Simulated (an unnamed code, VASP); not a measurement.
# Se in VASP and in the unnamed code

File INCAR:

```
SYSTEM = Se
PREC = Accurate ; ENCUT = 600
EDIFF = 1E-6 ; ISMEAR = -1
SIGMA = 0.05 ; LREAL = .FALSE.
LASPH = .TRUE. ; NELM = 100
ALGO = Normal ; ISIF = 3
LWAVE = .FALSE. ; LCHARG = .FALSE.
GGA = CA ; IBRION = 2
NSW = 60 ; EDIFFG = -0.01
```

The input KPOINTS:

```
regular mesh
0
G
  7 7 6
  0 0 0
```

POSCAR

```
Se
1.0
    4.3662000000      0.0000000000      0.0000000000
   -2.1831000000      3.7812401180      0.0000000000
    0.0000000000      0.0000000000      4.9536000000
Se
3
Direct
    0.7746000000      0.7746000000      0.0000000000
    0.0000000000      0.2254000000      0.6666666667
    0.2254000000      0.0000000000      0.3333333333
```

The input input.yaml:

```yaml
crystal:
  lattice:
    - [4.3662, 0.0, 0.0]
    - [-2.1831, 3.781240118, 0.0]
    - [0.0, 0.0, 4.9536]
  atoms:
    - { symbol: Se, position: [0.7746, 0.7746, 0.0] }
    - { symbol: Se, position: [0.0, 0.2254, 0.6666666667] }
    - { symbol: Se, position: [0.2254, 0.0, 0.3333333333] }
hamiltonian:
  xc: lda
  pseudopotentials: { kind: paw }
kpoints:
  mp_grid: { grid: [7, 7, 6] }
scf:
  occupations: { method: fermi_dirac, width: 0.05 }
output:
  forces: true
  stress: true
relax:
  f_tol: 0.01
  max_steps: 40
  cell: { stress_tol: 0.05 }
```

Alike in both runs: task relaxation of cell and atoms; functional LDA; k mesh 7 × 7 × 6; occupations fermi-dirac, width 0.05 eV; no spin polarisation.

```csv
,VASP,unnamed code
version,VASP 6.6.1,unnamed code
potentials or method,"VASP PAW LDA potentials, release 64 (Se)",unnamed-code PAW
plane-wave cutoff (eV),600,420
valence electrons in the cell,18,48
```

|  | VASP | unnamed code | unnamed code less VASP |
| --- | --- | --- | --- |
| relaxed volume (Å³/atom) | 23.04 | 23.05 | +0.010 |
| relaxed length of the cell vector where the two differ most in proportion (Å) | 5.126 | 5.120 | -0.0056 |

LDA's correlation is that of Perdew and Zunger in VASP and of Perdew and Wang (1992) in the unnamed code. VASP's potentials hold 18 valence electrons a cell and the unnamed code's 48, so a difference there can come from the potentials and not from the codes.

Noted on VASP's run: the volume moved by over 15 %. Noted on the unnamed code's run: the volume moved by over 15 %; odd divisions of the mesh miss points on the zone boundary, where band edges often lie, so the gap on the mesh can be too wide; the plane-wave basis is chosen anew once the cell has moved, so the energies of steps on either side of that aren't comparable.

Time and hardware:

- unnamed code: 45 s of wall time on 2 threads of an Intel Xeon at 2.5 GHz (Skylake/Cascade Lake), started by `dft run input.yaml --threads 2 --pin off --max-ram 5632MiB --backend cpu --events-out ev --progress --plain --runs-dir out`.

Each time is that of a single run on a shared host, so it is rough. The unnamed code's time covers its whole relaxation, of 7 steps. The unnamed code was a development build. These times show the scale of the cost.
